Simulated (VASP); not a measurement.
# Mg (P6_3/mmc) in VASP: single point with PBE

Aim: the single point of Mg with PBE.

All numbers are computed with VASP 6.6.1; they aren't measurements. Logs are shortened: lines on timing, memory, paths and dates and some standing lists are left out, and cuts for length are marked.

### 1 The cell of the first run

It takes space group P6_3/mmc (No. 194, hexagonal). Conventional cell: a = 3.210 Å, b = 3.210 Å, c = 5.141 Å, α = 90.00°, β = 90.00°, γ = 120.00°. Mg (site symmetry -6m2) has 12 Mg at 3.17 to 3.21 Å within 4.2 Å.

### 2 Single point, PBE

The input, INCAR:

```
SYSTEM = Mg
PREC     = Accurate       ! precision mode
ENCUT    = 600            ! plane-wave cutoff, eV
EDIFF    = 1E-6           ! SCF threshold, eV
ISMEAR   = 0              ! smearing method
SIGMA    = 0.1            ! smearing width, eV
LREAL    = .False.        ! projectors in reciprocal space
LASPH    = .True.         ! aspherical terms in the spheres
NELM     = 120            ! most SCF steps
ALGO     = Normal         ! electronic algorithm
ISIF     = 2              ! what is computed and relaxed
LWAVE    = .False.        ! write WAVECAR
LCHARG   = .False.        ! write CHGCAR
GGA      = PE             ! functional
NBANDS   = 9              ! bands
GGA_COMPAT= .False.
```

The input, KPOINTS:

```
Automatic mesh
0
Gamma
  15 15 8
  0 0 0
```

The input, POSCAR:

```
Mg
1.0
    3.2098715953      0.0000000000      0.0000000000
   -1.6049357977      2.7798303444      0.0000000000
    0.0000000000      0.0000000000      5.1412999270
Mg
2
Direct
    0.3333333333      0.6666666667      0.2500000000
    0.6666666667      0.3333333333      0.7500000000
```

Potentials or basis: VASP PAW PBE potentials, release 64 (Mg).

Run with:

```console
cat potpaw_PBE.64/Mg/POTCAR > POTCAR
mpirun -np 1 vasp_std > vasp.out
```

OUTCAR:

```text
SYSTEM = Mg
   PREC = Accurate
   ENCUT = 600
   EDIFF = 1E-6
   ISMEAR = 0
   LREAL = .False.
   LASPH = .True.
   NELM = 120
   ISIF = 2
   GGA = PE

 ion  position               nearest neighbor table
   1  0.333  0.667  0.250-   2 3.17   2 3.17   2 3.17   2 3.17   2 3.17   2 3.17
   2  0.667  0.333  0.750-   1 3.17   1 3.17   1 3.17   1 3.17   1 3.17   1 3.17

  LATTYP: Found a hexagonal cell.
 ALAT       =     3.2098715953
 C/A-ratio  =     1.6017151386

  Lattice vectors:

 A1 = (   3.2098715953,   0.0000000000,   0.0000000000)
 A2 = (  -1.6049357977,   2.7798303444,   0.0000000000)
 A3 = (   0.0000000000,   0.0000000000,   5.1412999270)

Analysis of symmetry for initial positions (statically):
=====================================================================
 Subroutine PRICEL returns:
 Original cell was already a primitive cell.

 Routine SETGRP: Setting up the symmetry group for a
 hexagonal supercell.

 Subroutine GETGRP returns: Found 24 space group operations
 (whereof 12 operations were pure point group operations)
 out of a pool of 24 trial point group operations.

The static configuration has the point symmetry D_3d.
 The point group associated with its full space group is D_6h.

Analysis of symmetry for dynamics (positions and initial velocities):
=====================================================================
 Subroutine PRICEL returns:
 Original cell was already a primitive cell.

 Routine SETGRP: Setting up the symmetry group for a
 hexagonal supercell.

 Subroutine GETGRP returns: Found 24 space group operations
 (whereof 12 operations were pure point group operations)
 out of a pool of 24 trial point group operations.

The dynamic configuration has the point symmetry D_3d.
 The point group associated with its full space group is D_6h.

 Subroutine INISYM returns: Found 24 space group operations
 (whereof 12 operations are pure point group operations),
 and found     1 'primitive' translations

----------------------------------------------------------------------------------------

                                     Primitive cell

  volume of cell :      45.8753

  direct lattice vectors                    reciprocal lattice vectors
     3.209871595  0.000000000  0.000000000     0.311538942  0.179867092  0.000000000
    -1.604935798  2.779830344  0.000000000     0.000000000  0.359734184  0.000000000
     0.000000000  0.000000000  5.141299927     0.000000000  0.000000000  0.194503338

  length of vectors
     3.209871595  3.209871595  5.141299927     0.359734184  0.359734184  0.194503338

  position of ions in fractional coordinates (direct lattice)
     0.333333333  0.666666667  0.250000000
     0.666666667  0.333333333  0.750000000

  ion indices of the primitive-cell ions
   primitive index   ion index
                 1           1
                 2           2

----------------------------------------------------------------------------------------

 KPOINTS: Automatic mesh

Automatic generation of k-mesh.
 Grid dimensions read from file:
 generate k-points for:   15   15    8

 Generating k-lattice:

  Cartesian coordinates                     Fractional coordinates (reciprocal lattice)
     0.020769263  0.011991139  0.000000000     0.066666667  0.000000000  0.000000000
     0.000000000  0.023982279  0.000000000     0.000000000  0.066666667  0.000000000
     0.000000000  0.000000000  0.024312917     0.000000000  0.000000000  0.125000000

  Length of vectors
     0.023982279  0.023982279  0.024312917

  Shift w.r.t. Gamma in fractional coordinates (k-lattice)
     0.000000000  0.000000000  0.000000000

 Subroutine IBZKPT returns following result:
 ===========================================

 Found    135 irreducible k-points:

 Following reciprocal coordinates:
            Coordinates               Weight
  0.000000  0.000000  0.000000      1.000000
  0.066667  0.000000  0.000000      6.000000
  0.133333  0.000000  0.000000      6.000000
  0.200000  0.000000  0.000000      6.000000
  0.266667  0.000000  0.000000      6.000000
  0.333333  0.000000  0.000000      6.000000
[... 16 lines left out ...]
  0.333333  0.200000  0.000000     12.000000
  0.400000  0.200000  0.000000      6.000000
 [... further k-points ...]
   k-points           NKPTS =    135   k-points in BZ     NKDIM =    135   number of bands    NBANDS=      9
   number of dos      NEDOS =    301   number of ions     NIONS =      2
   total plane-waves  NPLWV =  32928
   dimension x,y,z NGX =    28 NGY =   28 NGZ =   42
   dimension x,y,z NGXF=    56 NGYF=   56 NGZF=   84
   ions per type =               2
   NGX,Y,Z   is equivalent  to a cutoff of  14.50, 14.50, 13.58 a.u.
   NGXF,Y,Z  is equivalent  to a cutoff of  29.00, 29.00, 27.16 a.u.
 SYSTEM =  Mg
   PREC   = accura    normal or accurate (medium, high low for compatibility)
   ISTART =      0    job   : 0-new  1-cont  2-samecut
   ICHARG =      2    charge: 1-file 2-atom 10-const
   ISPIN  =      1    spin polarized calculation?
   LNONCOLLINEAR =      F non collinear calculations
   LSORBIT =      F    spin-orbit coupling
   LASPH  =      T    aspherical Exc in radial PAW
   ENCUT  =  600.0 eV  44.10 Ry    6.64 a.u.   6.41  6.41 10.27*2*pi/ulx,y,z
   NELM   =    120;   NELMIN=  2; NELMDL= -5     # of ELM steps
   EDIFF  = 0.1E-05   stopping-criterion for ELM
   LREAL  =      F    real-space projection
   EDIFFG = 0.1E-04   stopping-criterion for IOM
   NSW    =      0    number of steps for IOM
   IBRION =     -1    ionic relax: 0-MD 1-quasi-New 2-CG
   NFREE  =      0    steps in history (QN), initial steepest desc. (CG)
   ISIF   =      2    stress and relaxation
   ISYM   =      2    0-nonsym 1-usesym 2-fastsym
   POTIM  = 0.5000    time-step for ionic-motion
   TEBEG  =    0.0;   TEEND  =   0.0 temperature during run
   PSTRESS=    0.0 pullay stress
   NELECT =       4.0000    total number of electrons
   NUPDOWN=      -1.0000    fix difference up-down
   EMIN   =  10.00;   EMAX   =-10.00  energy-range for DOS
   EFERMI =   0.00;   METHOD = LEGACY
   ISMEAR =     0;   SIGMA  =   0.10  broadening in eV -4-tet -1-fermi 0-gaus
   EFERMI_NEDOS =   21; number of points for ismear=-14 and -15
   IALGO  =     38    algorithm
   IMIX   =      4    mixing-type and parameters
     AMIX     =   0.40;   BMIX     =  1.00
     AMIX_MAG =   1.60;   BMIX_MAG =  1.00
  volume/ion in A,a.u.               =      22.94       154.79
  Fermi-wavevector in a.u.,A,eV,Ry     =   0.725942  1.371831  7.170157  0.526992
  Thomas-Fermi vector in A             =   1.816790
   LORBIT       =      0    0 simple, 1 ext, 2 COOP (PROOUT), +10 PAW based schemes
   GGA     = PE    functional components
   LHFCALC =     F    Hartree Fock is set to
   AEXX    =    0.0000 exact exchange contribution
   IVDW    =     0    specifies the selected vdW correction
   LEPSILON=     F    determine dielectric tensor
   LRPA    =     F    only Hartree local field effects (RPA)
 non-spin polarized calculation
 Gauss-broadening in eV      SIGMA  =   0.10
  energy-cutoff  :      600.00
  volume of cell :       45.88
 maximum number of plane-waves:      1554
 NGX is ok and might be reduce to    28

 number of electron       4.0000000 magnetization

 Free energy of the ion-electron system (eV)
  ---------------------------------------------------
  ext. energy  EPLUGINS =         0.00000000
  ---------------------------------------------------
  free energy    TOTEN  =        -3.01506396 eV

  energy without entropy =       -3.01020949  energy(sigma->0) =       -3.01263673

 E-fermi :   2.6356     XC(G=0):  -8.4936

 val. band max:        2.6216430375   @ k =   0.3333   0.1333   0.1250
 cond. band min:       2.6529711658   @ k =   0.3333   0.1333   0.0000
 fundamental gap:      0.0313281283
 Fermi energy:         2.6356330537

 k-point     1 :       0.0000    0.0000    0.0000
  band No.  band energies     occupation
      1      -4.2975      2.00000
      2       1.0233      2.00000
      3       1.5223      2.00000
      4      13.4389      0.00000
      5      13.4389      0.00000
      6      13.5219      0.00000
      7      13.5219      0.00000
      8      14.5305      0.00000
      9      15.9233      0.00000

 k-point     2 :       0.0667    0.0000    0.0000
  band No.  band energies     occupation
      1      -4.2107      2.00000
      2       1.1025      2.00000
      3       1.6065      2.00000
      4      11.6855      0.00000
      5      12.4610      0.00000
      6      13.2844      0.00000
      7      14.6264      0.00000
      8      15.3576      0.00000
      9      16.3705      0.00000

 k-point     3 :       0.1333    0.0000    0.0000
  band No.  band energies     occupation
      1      -3.9509      2.00000
      2       1.3401      2.00000
      3       1.8572      2.00000
      4       9.6569      0.00000
      5      11.5861      0.00000
      6      12.3561      0.00000
      7      14.4233      0.00000
      8      15.1083      0.00000
      9      15.7547      0.00000

 k-point     4 :       0.2000    0.0000    0.0000
  band No.  band energies     occupation
      1      -3.5194      2.00000
      2       1.7362      2.00000
      3       2.2666      2.00000
      4       7.7173      0.00000
      5      10.8574      0.00000
      6      11.3731      0.00000
      7      12.4916      0.00000
      8      13.7680      0.00000
      9      15.4551      0.00000

 k-point     5 :       0.2667    0.0000    0.0000
  band No.  band energies     occupation
      1      -2.9186      2.00000
      2       2.2914      2.00000
      3       2.8088      0.01432
      4       5.9307      0.00000
      5      10.2755      0.00000
      6      10.3360      0.00000
      7      10.6763      0.00000
      8      12.5464      0.00000
      9      14.8058      0.00000

 k-point     6 :       0.3333    0.0000    0.0000
  band No.  band energies     occupation
      1      -2.1516      2.00000
      2       3.0056      0.00000
      3       3.2745      0.00000
      4       4.5124      0.00000
      5       9.0056      0.00000
      6       9.1917      0.00000
      7       9.8399      0.00000
      8      11.6582      0.00000
      9      14.3124      0.00000
[... 169 lines left out ...]
 k-point    21 :       0.2000    0.2000    0.0000
  band No.  band energies     occupation
      1      -1.9820      2.00000
      2       3.1645      0.00000
      3       3.5550      0.00000
      4       5.3699      0.00000
      5       5.9399      0.00000
      6      10.0595      0.00000
      7      10.7284      0.00000
      8      10.9249      0.00000
      9      11.8166      0.00000

 k-point    22 :       0.2667    0.2000    0.0000
  band No.  band energies     occupation
      1      -1.1388      2.00000
      2       3.5323      0.00000
      3       3.9581      0.00000
      4       4.4873      0.00000
      5       5.6254      0.00000
      6       8.7171      0.00000
      7       9.7398      0.00000
      8      10.0720      0.00000
      9      11.1914      0.00000

 k-point    23 :       0.3333    0.2000    0.0000
  band No.  band energies     occupation
      1      -0.1379      2.00000
      2       2.2899      2.00000
      3       4.5079      0.00000
      4       4.9064      0.00000
      5       6.0153      0.00000
      6       7.3219      0.00000
      7       8.5243      0.00000
      8       9.7931      0.00000
      9      10.9123      0.00000

 k-point    24 :       0.4000    0.2000    0.0000
  band No.  band energies     occupation
      1       1.0088      2.00000
      2       1.0155      2.00000
      3       4.5034      0.00000
      4       5.8429      0.00000
      5       6.2310      0.00000
      6       6.4991      0.00000
      7       7.8158      0.00000
      8       9.7051      0.00000
      9      10.8253      0.00000

 [... further k-points ...]

------------------------ aborting loop because EDIFF is reached ----------------------------------------

  FORCE on cell =-STRESS in cart. coord.  units (eV):
  Direction    XX          YY          ZZ          XY          YZ          ZX
  --------------------------------------------------------------------------------------
  -------------------------------------------------------------------------------------
  Total       -0.0348124     -0.0348124     -0.0394477      0.0000000     -0.0000000      0.0000000
  in kB       -1.2158095     -1.2158095     -1.3776957      0.0000000     -0.0000000      0.0000000
  external PRESSURE =      -1.2697716 kB  Pullay stress =       0.0000000 kB

 VOLUME and BASIS-vectors are now :
 -----------------------------------------------------------------------------
  energy-cutoff  :      600.00
  volume of cell :       45.88
      direct lattice vectors                 reciprocal lattice vectors
     3.209871595  0.000000000  0.000000000     0.311538942  0.179867092  0.000000000
    -1.604935798  2.779830344  0.000000000     0.000000000  0.359734184  0.000000000
     0.000000000  0.000000000  5.141299927     0.000000000  0.000000000  0.194503338

 POSITION                                       TOTAL-FORCE (eV/Angst)
 -----------------------------------------------------------------------------------
     -0.00000      1.85322      1.28532        -0.000000      0.000000      0.000000
      1.60494      0.92661      3.85597         0.000000     -0.000000      0.000000
 -----------------------------------------------------------------------------------
    total drift:                               -0.000000      0.000000     -0.000000

  FREE ENERGIE OF THE ION-ELECTRON SYSTEM (eV)
  ---------------------------------------------------
  free  energy   TOTEN  =        -3.0150639636 eV

  energy  without entropy=       -3.0102094871  energy(sigma->0) =       -3.01263673
```

Run time: 35 s. Hardware: 1 thread of Intel Xeon 8481C, shared host; peak memory 0.21 GiB.

What came out:

```yaml
Free_energy: -3.0151 eV
Pressure: -0.1 GPa
Band_gap_on_the_k_mesh: zero (bands 2 and 3 overlap by 2.01 eV)
```

The gap in the log of VASP goes by the Fermi energy; the results here count the filled bands.